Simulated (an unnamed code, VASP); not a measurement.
**InSe in VASP and in the unnamed code**

```
CELL_PARAMETERS angstrom
4.03639 0.00000 0.00000
-2.01820 3.49562 0.00000
0.00000 0.00000 28.66392
ATOMIC_POSITIONS crystal
Se 0.00000 0.00000 0.26165
Se 0.00000 0.00000 0.44867
Se 0.66667 0.33333 0.55133
Se 0.66667 0.33333 0.73835
In 0.66667 0.33333 0.30640
In 0.66667 0.33333 0.40385
In 0.33333 0.66667 0.59608
In 0.33333 0.66667 0.69353
```

Alike in both runs: task single point; functional PBE; dispersion D3(BJ); k mesh 9 × 9 × 1; occupations gaussian, width 0.05 eV; no spin polarisation.

|  | VASP | unnamed code |
| --- | --- | --- |
| version | VASP 6.6.1 | unnamed code |
| potentials or method | VASP PAW PBE potentials, release 64 (Se, In_d) | scalar-relativistic, plane waves, PAW |
| plane-wave cutoff (eV) | 520 | 420 |
| valence electrons in the cell | 76 | 116 |

The unnamed code gave:

- gap on the k mesh at the Fermi level (eV): 1.01
- least direct gap on the mesh (eV): 1.08
- rms of the force components (eV/Å): 0.014

Task: Estimate VASP's values.

Result: gap on the k mesh at the Fermi level (eV): 1.00; least direct gap on the mesh (eV): 1.07; rms of the force components (eV/Å): 0.020.

VASP's potentials hold 76 valence electrons a cell and the unnamed code's 116, so a difference there can come from the potentials and not from the codes.
